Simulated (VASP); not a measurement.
# CSO (R3m) in VASP: further runs

Runs on CSO. Level: LDA. Tasks: single point.

All numbers are computed with VASP 6.6.1; they aren't measurements. Logs are shortened: lines on timing, memory, paths and dates and some standing lists are left out, and cuts for length are marked.

## Step 1: The cell of the first run

Symmetry: R3m, No. 160, trigonal system. The conventional cell has a = 6.423 Å, b = 6.423 Å, c = 6.374 Å, α = 90.00°, β = 90.00°, γ = 120.00°. Within 1.7 Å of C (site symmetry 3m) lie 1 O at 1.24 Å and 1 S at 1.64 Å. Within 2.2 Å of S (site symmetry 3m) lie 1 C at 1.64 Å. Within 1.7 Å of O (site symmetry 3m) lie 1 C at 1.24 Å.

## Step 2: Single point, LDA (strain -0.025 along x and y, +0.050 along z)

INCAR reads:

```
  PREC = Accurate
  ENCUT = 600
  EDIFF = 1E-6
  ISMEAR = 0
  SIGMA = 0.05
  LREAL = False
  LASPH = True
  NELM = 120
  ALGO = Normal
  ISIF = 2
  LWAVE = False
  LCHARG = True
  LELF = True
  LVHAR = True
  NBANDS = 15
  GGA_COMPAT = False
```

KPOINTS reads:

```
regular mesh
0
Gamma
  6 6 6
```

POSCAR reads:

```
CSO
1.0
    3.2116393000      1.8542408144      2.1246955571
   -3.2116393000      1.8542408144      2.1246955571
    0.0000000000     -3.7084816288      2.1246955571
C S O
1 1 1
Direct
    0.7977030000      0.7977030000      0.7977030000
    0.5410040000      0.5410040000      0.5410040000
    0.9914930000      0.9914930000      0.9914930000
```

Potentials or basis: VASP PAW LDA potentials, release 64 (C, S, O).

Command:

```
$ cat potpaw_LDA.64/C/POTCAR potpaw_LDA.64/S/POTCAR potpaw_LDA.64/O/POTCAR > POTCAR
$ mpirun -np 1 vasp_std > vasp.out
```

OUTCAR:

```text
PREC = Accurate
   ENCUT = 600
   EDIFF = 1E-6
   ISMEAR = 0
   LREAL = False
   LASPH = True
   NELM = 120
   ISIF = 2

 ion  position               nearest neighbor table
   1  0.798  0.798  0.798-   3 1.24   2 1.64
   2  0.541  0.541  0.541-   1 1.64
   3  0.991  0.991  0.991-   1 1.24

  LATTYP: Found a trigonal (rhomboedric) cell.
 ALAT       =     4.2740106693
 COS(alpha) =    -0.1293077771

  Lattice vectors:

 A1 = (   3.2116393000,   1.8542408144,   2.1246955571)
 A2 = (  -3.2116393000,   1.8542408144,   2.1246955571)
 A3 = (   0.0000000000,  -3.7084816288,   2.1246955571)

Analysis of symmetry for initial positions (statically):
=====================================================================
 Subroutine PRICEL returns:
 Original cell was already a primitive cell.

 Routine SETGRP: Setting up the symmetry group for a
 trigonal (rhombohedral) supercell.

 Subroutine GETGRP returns: Found  6 space group operations
 (whereof  6 operations were pure point group operations)
 out of a pool of 12 trial point group operations.

The static configuration has the point symmetry C_3v.

Analysis of symmetry for dynamics (positions and initial velocities):
=====================================================================
 Subroutine PRICEL returns:
 Original cell was already a primitive cell.

 Routine SETGRP: Setting up the symmetry group for a
 trigonal (rhombohedral) supercell.

 Subroutine GETGRP returns: Found  6 space group operations
 (whereof  6 operations were pure point group operations)
 out of a pool of 12 trial point group operations.

The dynamic configuration has the point symmetry C_3v.

 Subroutine INISYM returns: Found  6 space group operations
 (whereof  6 operations are pure point group operations),
 and found     1 'primitive' translations

----------------------------------------------------------------------------------------

                                     Primitive cell

  volume of cell :      75.9173

  direct lattice vectors                    reciprocal lattice vectors
     3.211639300  1.854240814  2.124695557     0.155683734  0.089884046  0.156885222
    -3.211639300  1.854240814  2.124695557    -0.155683734  0.089884046  0.156885222
     0.000000000 -3.708481629  2.124695557     0.000000000 -0.179768092  0.156885222

  length of vectors
     4.274010669  4.274010669  4.274010669     0.238599119  0.238599119  0.238599119

[... 92 lines left out ...]
   PSTRESS=    0.0 pullay stress
   NELECT =      16.0000    total number of electrons
   NUPDOWN=      -1.0000    fix difference up-down
   EMIN   =  10.00;   EMAX   =-10.00  energy-range for DOS
   EFERMI =   0.00;   METHOD = LEGACY
   ISMEAR =     0;   SIGMA  =   0.05  broadening in eV -4-tet -1-fermi 0-gaus
   EFERMI_NEDOS =   21; number of points for ismear=-14 and -15
   IALGO  =     38    algorithm
   IMIX   =      4    mixing-type and parameters
     AMIX     =   0.40;   BMIX     =  1.00
     AMIX_MAG =   1.60;   BMIX_MAG =  1.00
  volume/ion in A,a.u.               =      25.31       170.77
  Fermi-wavevector in a.u.,A,eV,Ry     =   0.974244  1.841055 12.913996  0.949152
  Thomas-Fermi vector in A             =   2.104689
   LORBIT       =      0    0 simple, 1 ext, 2 COOP (PROOUT), +10 PAW based schemes
   GGA     = CA    functional components
   LHFCALC =     F    Hartree Fock is set to
   AEXX    =    0.0000 exact exchange contribution
   IVDW    =     0    specifies the selected vdW correction
   LEPSILON=     F    determine dielectric tensor
   LRPA    =     F    only Hartree local field effects (RPA)
 non-spin polarized calculation
 Gauss-broadening in eV      SIGMA  =   0.05
  energy-cutoff  :      600.00
  volume of cell :       75.92
 maximum number of plane-waves:      2560
 NGX is ok and might be reduce to    36
   NGX = 17   NGY = 17   NGZ = 17

 number of electron      16.0000000 magnetization

 Free energy of the ion-electron system (eV)
  ---------------------------------------------------
  ext. energy  EPLUGINS =         0.00000000
  ---------------------------------------------------
  free energy    TOTEN  =       -21.05088220 eV

  energy without entropy =      -21.05088220  energy(sigma->0) =      -21.05088220

 E-fermi :  -2.4876     XC(G=0):  -7.3463

 val. band max:       -2.7446807650   @ k =   0.5000   0.0000   0.0000
 cond. band min:       1.5294704288   @ k =   0.5000   0.0000   0.0000
 fundamental gap:      4.2741511938
 Fermi energy:        -2.4875609238

 k-point     1 :       0.0000    0.0000    0.0000
  band No.  band energies     occupation
      1     -22.9876      2.00000
      2     -15.6027      2.00000
      3      -9.1541      2.00000
      4      -6.8332      2.00000
      5      -6.4283      2.00000
      6      -6.4283      2.00000
      7      -2.9346      2.00000
      8      -2.9346      2.00000
      9       1.5454      0.00000
     10       1.5454      0.00000
     11       2.1803      0.00000
     12       5.2790      0.00000
     13       8.5944      0.00000
     14       8.5944      0.00000
[... 401 lines left out ...]
      2     -15.5315      2.00000
      3      -8.9901      2.00000
      4      -7.2249      2.00000
      5      -6.8671      2.00000
      6      -6.5938      2.00000
      7      -3.1448      2.00000
      8      -2.9810      2.00000
      9       1.8439      0.00000
     10       2.2023      0.00000
     11       3.8410      0.00000
     12       5.8505      0.00000
     13       6.8931      0.00000
     14       7.5618      0.00000
     15       8.9361      0.00000

 [... further k-points ...]

------------------------ aborting loop because EDIFF is reached ----------------------------------------

  FORCE on cell =-STRESS in cart. coord.  units (eV):
  Direction    XX          YY          ZZ          XY          YZ          ZX
  --------------------------------------------------------------------------------------
  -------------------------------------------------------------------------------------
  Total       -0.4814210     -0.4814210    -13.3492619     -0.0000000      0.0000000      0.0000000
  in kB      -10.1600246    -10.1600246   -281.7260311     -0.0000000      0.0000000      0.0000000
  external PRESSURE =    -100.6820268 kB  Pullay stress =       0.0000000 kB

 VOLUME and BASIS-vectors are now :
 -----------------------------------------------------------------------------
  energy-cutoff  :      600.00
  volume of cell :       75.92
      direct lattice vectors                 reciprocal lattice vectors
     3.211639300  1.854240814  2.124695557     0.155683734  0.089884046  0.156885222
    -3.211639300  1.854240814  2.124695557    -0.155683734  0.089884046  0.156885222
     0.000000000 -3.708481629  2.124695557     0.000000000 -0.179768092  0.156885222

 POSITION                                       TOTAL-FORCE (eV/Angst)
 -----------------------------------------------------------------------------------
      0.00000      0.00000      5.08463         0.000000      0.000000      1.941831
      0.00000      0.00000      3.44841         0.000000      0.000000      3.572443
      0.00000      0.00000      6.31986         0.000000     -0.000000     -5.514274
 -----------------------------------------------------------------------------------
    total drift:                                0.000000     -0.000000     -0.000636

  FREE ENERGIE OF THE ION-ELECTRON SYSTEM (eV)
  ---------------------------------------------------
  free  energy   TOTEN  =       -21.0508822027 eV

  energy  without entropy=      -21.0508822027  energy(sigma->0) =      -21.05088220
```

OSZICAR:

```text
N       E                     dE             d eps       ncg     rms          rms(c)
DAV:   1     0.687624388394E+02    0.68762E+02   -0.71102E+03   960   0.988E+02
DAV:   2    -0.162168886176E+02   -0.84979E+02   -0.79021E+02  1324   0.191E+02
DAV:   3    -0.220079378054E+02   -0.57910E+01   -0.57457E+01  1170   0.498E+01
DAV:   4    -0.220700298666E+02   -0.62092E-01   -0.62070E-01  1275   0.611E+00
DAV:   5    -0.220712083386E+02   -0.11785E-02   -0.11784E-02  1268   0.804E-01    0.137E+01
DAV:   6    -0.212567790957E+02    0.81443E+00   -0.23424E+00  1107   0.162E+01    0.705E+00
DAV:   7    -0.210842711023E+02    0.17251E+00   -0.33456E-01  1191   0.730E+00    0.455E+00
DAV:   8    -0.210558659370E+02    0.28405E-01   -0.19099E-01  1079   0.283E+00    0.836E-01
DAV:   9    -0.210513116495E+02    0.45543E-02   -0.92185E-03  1303   0.935E-01    0.452E-01
DAV:  10    -0.210509218991E+02    0.38975E-03   -0.43899E-03  1107   0.411E-01    0.110E-01
DAV:  11    -0.210508725744E+02    0.49325E-04   -0.25283E-04  1261   0.139E-01    0.362E-02
DAV:  12    -0.210508776872E+02   -0.51128E-05   -0.20529E-05  1268   0.347E-02    0.150E-02
DAV:  13    -0.210508821653E+02   -0.44782E-05   -0.38740E-06  1226   0.135E-02    0.713E-03
DAV:  14    -0.210508822027E+02   -0.37332E-07   -0.16030E-07   837   0.432E-03
   1 F= -.21050882E+02 E0= -.21050882E+02  d E =-.128382E-14
```

stdout:

```text
POSCAR found type information on POSCAR C S O
 POSCAR found :  3 types and       3 ions
 scaLAPACK will be used
 LDA part: xc-table for (Slater(with rela. corr.)+CA(PZ))
 , standard interpolation
 POSCAR, INCAR and KPOINTS ok, starting setup
 FFT: planning ... GRIDC
 FFT: planning ... GRID_SOFT
 FFT: planning ... GRID
 WAVECAR not read
 entering main loop
```

Wall time 45 s (1 thread of Intel Xeon 8481C, shared host); peak memory 0.19 GiB.

What came out:

```yaml
Free_energy: -21.0509 eV
Pressure: -10.1 GPa
Largest_force: 5.514 eV/Å
Band_gap_on_the_k_mesh: 4.27 eV
```

Forces in eV/Å, atoms in the order of the input:
```
C    0.000  0.000  1.942
S    0.000  0.000  3.572
O    0.000  0.000 -5.514
```

Stress tensor (GPa, compression positive):
```
 -1.02   0.00   0.00
  0.00  -1.02   0.00
  0.00   0.00 -28.17
```

Levels at points of the mesh, in eV from the valence-band top:
```
           k point  band 6  band 7  band 8  band 9  band 10  band 11
(0.00, 0.00, 0.00)   -3.68   -0.19   -0.19    4.29     4.29     4.92
(0.50, 0.00, 0.00)   -3.69   -0.48    0.00    4.27     4.87     6.98
(0.50, 0.50, 0.00)   -3.77   -0.20   -0.20    4.33     4.77     6.07
(0.50, 0.50, 0.50)   -4.10   -0.53   -0.53    5.08     5.08     6.47
```

Caveat: the cell differs from its parent crystal (strain -0.025 along x and y, +0.050 along z); the stress differs along the axes, from -28 to -1 GPa; forces of over 1 eV/Å act on the atoms, so gaps and moduli don't describe the material at rest. A k mesh can miss the band edges.

## Step 3: Single point, LDA (strain -0.025 along x and y, +0.000 along z)

INCAR reads:

```
  PREC = Accurate
  ENCUT = 600
  EDIFF = 1E-6
  ISMEAR = 0
  SIGMA = 0.05
  LREAL = F
  LASPH = T
  NELM = 120
  ALGO = Normal
  ISIF = 2
  LWAVE = F
  LCHARG = T
  LELF = T
  LVHAR = T
  NBANDS = 15
  GGA_COMPAT = F
```

KPOINTS is that of step 2.

POSCAR reads:

```
CSO
1.0
    3.2116393000      1.8542408144      2.0235195782
   -3.2116393000      1.8542408144      2.0235195782
    0.0000000000     -3.7084816288      2.0235195782
C S O
1 1 1
Direct
    0.7977030000      0.7977030000      0.7977030000
    0.5410040000      0.5410040000      0.5410040000
    0.9914930000      0.9914930000      0.9914930000
```

Potentials or basis: VASP PAW LDA potentials, release 64 (C, S, O).

Command:

```
$ cat potpaw_LDA.64/C/POTCAR potpaw_LDA.64/S/POTCAR potpaw_LDA.64/O/POTCAR > POTCAR
$ mpirun -np 1 vasp_std > vasp.out
```

OUTCAR:

```text
PREC = Accurate
   ENCUT = 600
   EDIFF = 1E-6
   ISMEAR = 0
   LREAL = F
   LASPH = T
   NELM = 120
   ISIF = 2

 ion  position               nearest neighbor table
   1  0.798  0.798  0.798-   3 1.18   2 1.56
   2  0.541  0.541  0.541-   1 1.56
   3  0.991  0.991  0.991-   1 1.18

  LATTYP: Found a trigonal (rhomboedric) cell.
 ALAT       =     4.2246263118
 COS(alpha) =    -0.1558644954

  Lattice vectors:

 A1 = (   3.2116393000,   1.8542408144,   2.0235195782)
 A2 = (  -3.2116393000,   1.8542408144,   2.0235195782)
 A3 = (   0.0000000000,  -3.7084816288,   2.0235195782)

Analysis of symmetry for initial positions (statically):
=====================================================================
 Subroutine PRICEL returns:
 Original cell was already a primitive cell.

 Routine SETGRP: Setting up the symmetry group for a
 trigonal (rhombohedral) supercell.

 Subroutine GETGRP returns: Found  6 space group operations
 (whereof  6 operations were pure point group operations)
 out of a pool of 12 trial point group operations.

The static configuration has the point symmetry C_3v.

Analysis of symmetry for dynamics (positions and initial velocities):
=====================================================================
 Subroutine PRICEL returns:
 Original cell was already a primitive cell.

 Routine SETGRP: Setting up the symmetry group for a
 trigonal (rhombohedral) supercell.

 Subroutine GETGRP returns: Found  6 space group operations
 (whereof  6 operations were pure point group operations)
 out of a pool of 12 trial point group operations.

The dynamic configuration has the point symmetry C_3v.

 Subroutine INISYM returns: Found  6 space group operations
 (whereof  6 operations are pure point group operations),
 and found     1 'primitive' translations

----------------------------------------------------------------------------------------

                                     Primitive cell

  volume of cell :      72.3022

  direct lattice vectors                    reciprocal lattice vectors
[... 122 lines left out ...]
  energy-cutoff  :      600.00
  volume of cell :       72.30
 maximum number of plane-waves:      2426
 NGX is ok and might be reduce to    36
   NGX = 17   NGY = 17   NGZ = 17

 number of electron      16.0000003 magnetization

 Free energy of the ion-electron system (eV)
  ---------------------------------------------------
  ext. energy  EPLUGINS =         0.00000000
  ---------------------------------------------------
  free energy    TOTEN  =       -21.43885467 eV

  energy without entropy =      -21.43885467  energy(sigma->0) =      -21.43885467

 E-fermi :  -2.2481     XC(G=0):  -7.4723

 val. band max:       -2.5647426820   @ k =   0.5000   0.0000   0.0000
 cond. band min:       2.1786975037   @ k =  -0.1667   0.1667   0.0000
 fundamental gap:      4.7434401857
 Fermi energy:        -2.2481101388

 k-point     1 :       0.0000    0.0000    0.0000
  band No.  band energies     occupation
      1     -23.5488      2.00000
      2     -15.8413      2.00000
      3      -8.8592      2.00000
      4      -6.7215      2.00000
      5      -6.7215      2.00000
      6      -6.5861      2.00000
      7      -2.7403      2.00000
      8      -2.7403      2.00000
      9       2.2406      0.00000
     10       2.2406      0.00000
     11       2.7678      0.00000
     12       6.0947      0.00000
     13       9.0417      0.00000
     14       9.0417      0.00000
[... 401 lines left out ...]
      2     -15.7744      2.00000
      3      -8.5965      2.00000
      4      -7.2098      2.00000
      5      -7.0143      2.00000
      6      -6.8450      2.00000
      7      -2.9903      2.00000
      8      -2.8109      2.00000
      9       2.5962      0.00000
     10       2.9249      0.00000
     11       4.9415      0.00000
     12       6.1417      0.00000
     13       7.2480      0.00000
     14       7.7996      0.00000
     15       9.2555      0.00000

 [... further k-points ...]

------------------------ aborting loop because EDIFF is reached ----------------------------------------

  FORCE on cell =-STRESS in cart. coord.  units (eV):
  Direction    XX          YY          ZZ          XY          YZ          ZX
  --------------------------------------------------------------------------------------
  -------------------------------------------------------------------------------------
  Total       -0.4862426     -0.4862426     -2.1890860      0.0000000     -0.0000000      0.0000000
  in kB      -10.7748692    -10.7748692    -48.5089461      0.0000000     -0.0000000      0.0000000
  external PRESSURE =     -23.3528948 kB  Pullay stress =       0.0000000 kB

 VOLUME and BASIS-vectors are now :
 -----------------------------------------------------------------------------
  energy-cutoff  :      600.00
  volume of cell :       72.30
      direct lattice vectors                 reciprocal lattice vectors
     3.211639300  1.854240814  2.023519578     0.155683734  0.089884046  0.164729483
    -3.211639300  1.854240814  2.023519578    -0.155683734  0.089884046  0.164729483
     0.000000000 -3.708481629  2.023519578     0.000000000 -0.179768092  0.164729483

 POSITION                                       TOTAL-FORCE (eV/Angst)
 -----------------------------------------------------------------------------------
      0.00000      0.00000      4.84250         0.000000     -0.000000      0.256523
      0.00000      0.00000      3.28420         0.000000     -0.000000      0.447235
      0.00000      0.00000      6.01892         0.000000      0.000000     -0.703758
 -----------------------------------------------------------------------------------
    total drift:                                0.000000      0.000000      0.000208

  FREE ENERGIE OF THE ION-ELECTRON SYSTEM (eV)
  ---------------------------------------------------
  free  energy   TOTEN  =       -21.4388546717 eV

  energy  without entropy=      -21.4388546717  energy(sigma->0) =      -21.43885467
```

OSZICAR:

```text
N       E                     dE             d eps       ncg     rms          rms(c)
DAV:   1     0.693730554507E+02    0.69373E+02   -0.71007E+03   960   0.989E+02
DAV:   2    -0.169934425047E+02   -0.86366E+02   -0.80084E+02  1306   0.196E+02
DAV:   3    -0.227369676971E+02   -0.57435E+01   -0.57063E+01  1107   0.505E+01
DAV:   4    -0.227957909084E+02   -0.58823E-01   -0.58795E-01  1324   0.608E+00
DAV:   5    -0.227968897245E+02   -0.10988E-02   -0.10988E-02  1205   0.795E-01    0.160E+01
DAV:   6    -0.216544813053E+02    0.11424E+01   -0.27264E+00  1051   0.168E+01    0.800E+00
DAV:   7    -0.214748300602E+02    0.17965E+00   -0.36165E-01  1177   0.713E+00    0.516E+00
DAV:   8    -0.214447106855E+02    0.30119E-01   -0.20796E-01  1184   0.290E+00    0.104E+00
DAV:   9    -0.214394039649E+02    0.53067E-02   -0.98833E-03  1268   0.993E-01    0.462E-01
DAV:  10    -0.214388897224E+02    0.51424E-03   -0.53306E-03  1135   0.439E-01    0.145E-01
DAV:  11    -0.214388430532E+02    0.46669E-04   -0.19758E-04  1191   0.117E-01    0.365E-02
DAV:  12    -0.214388529058E+02   -0.98526E-05   -0.21252E-05  1268   0.345E-02    0.140E-02
DAV:  13    -0.214388546838E+02   -0.17780E-05   -0.25434E-06  1212   0.120E-02    0.463E-03
DAV:  14    -0.214388546717E+02    0.12092E-07   -0.18477E-07   725   0.526E-03
   1 F= -.21438855E+02 E0= -.21438855E+02  d E =-.150242E-20
```

It took 26 s on 1 thread of Intel Xeon (Emerald Rapids), shared host; peak memory 0.19 GiB.

What came out:

| Item | Value |
| --- | --- |
| Free energy | -21.4389 eV |
| Pressure | -2.3 GPa |
| Largest force | 0.704 eV/Å |
| Band gap on the k mesh | 4.74 eV (least direct gap 4.90 eV) |

Forces in eV/Å, atoms in the order of the input:
```
C    0.000  0.000  0.257
S    0.000  0.000  0.447
O    0.000  0.000 -0.704
```

Stress tensor (GPa, compression positive):
```
-1.08  0.00  0.00
 0.00 -1.08  0.00
 0.00  0.00 -4.85
```

Levels at points of the mesh, in eV from the valence-band top:
```tsv
k point	band 4	band 5	band 6	band 7	band 8	band 9	band 10	band 11	band 12	band 13
(0.00, 0.00, 0.00)	-4.16	-4.16	-4.02	-0.18	-0.18	4.81	4.81	5.33	8.66	11.61
(0.50, 0.00, 0.00)	-4.83	-4.26	-4.17	-0.51	0.00	4.90	5.42	7.81	8.43	9.32
(0.50, 0.50, 0.00)	-4.73	-4.29	-4.11	-0.20	-0.18	4.83	5.22	6.91	8.71	10.59
(0.50, 0.50, 0.50)	-4.56	-4.56	-4.51	-0.57	-0.57	5.65	5.65	7.39	9.38	9.38
```

Caveat: the cell differs from its parent crystal (strain -0.025 along x and y, +0.000 along z). A k mesh can miss the band edges.
